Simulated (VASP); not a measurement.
SnSe2, 3 atoms in the cell. The cell holds a slab with vacuum, 3 atoms: a = 3.835 Å, b = 3.835 Å, c = 30.065 Å, α = 90.00°, β = 90.00°, γ = 120.00°. 

```yaml
Program: VASP 6.6.1
Task: single point
Functional: PBE
Potentials_or_basis: VASP PAW PBE potentials, release 64 (Sn_d, Se)
Cutoff: 520 eV
k_mesh: 6 × 6 × 1
Occupations: fermi-dirac, width 0.02 eV
Spin: non-collinear spin, zero start, spin-orbit coupling
Starting_moments: "[[0.0, 0.0, 0.0], [0.0, 0.0, 0.0], [0.0, 0.0, 0.0]] μB"
Dipole_correction: yes
Further_INCAR_settings: ALGO = Normal; EDIFF = 1e-07; NBANDS = 39
```

Potentials or basis: VASP PAW PBE potentials, release 64 (Sn_d, Se).

Launch:

```console
$ cat potpaw_PBE.64/Sn_d/POTCAR potpaw_PBE.64/Se/POTCAR > POTCAR
$ mpirun -np 1 vasp_ncl > vasp.out
```

Hardware: 1 thread of Intel(R) Xeon(R) 6975P-C (Granite Rapids) (shared host).

**Question.** How long does it take, and how much memory?

**Answer.** It took 5.5 min on 1 thread of Intel(R) Xeon(R) 6975P-C (Granite Rapids), on a shared host, peak memory 1.3 GiB. Counts: scf iterations 26, k points 7.
